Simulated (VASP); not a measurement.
Input of a VASP 6.6.1 run:

Contents of INCAR:

```
SYSTEM = Ga3Sb
  ALGO = Fast
  EDIFF = 1E-6
  ENCUT = 520
  GGA = PS
  ISIF = 2
  ISMEAR = 0
  LASPH = .True.
  LCHARG = .False.
  LREAL = .False.
  LWAVE = .False.
  NBANDS = 30
  NELM = 100
  PREC = Accurate
  SIGMA = 0.1
```

File KPOINTS:

```
k-points
0
Gamma
  2 2 2
  0 0 0
```

POSCAR

```
Ga3Sb
1.0
   -2.1587990000      2.1587990000      4.7604840000
    2.1587990000     -2.1587990000      4.7604840000
    2.1587990000      2.1587990000     -4.7604840000
Ga Sb
3 1
Direct
    0.7500000000      0.2500000000      0.5000000000
    0.2500000000      0.7500000000      0.5000000000
    0.5000000000      0.5000000000      0.0000000000
    0.0000000000      0.0000000000      0.0000000000
```

Potentials or basis: VASP PAW PBE potentials, release 64 (Ga_d, Sb).

Run with:

```sh
$ cat potpaw_PBE.64/Ga_d/POTCAR potpaw_PBE.64/Sb/POTCAR > POTCAR
$ mpirun -np 1 vasp_std > vasp.out
```

(1) Predict the band gap on the k mesh.

(2) What does it give for the pressure?

Results:

(1) zero (bands 22 and 23 overlap by 2.39 eV).

(2) 2.8 GPa.

Caveat: the k points lie up to 0.80 Å⁻¹ apart, too coarse for converged energies and pressures of a metal; the PAW data sets were made with another functional, which shifts forces and pressure a little; spin-orbit coupling is left out, which moves the levels of the heavy elements.

Timing: the PBEsol single point behind this (4 atoms in its input) took 36 s of wall time on one MPI rank of Intel Xeon Platinum 8259CL (Skylake/Cascade Lake). The host was shared with other jobs.
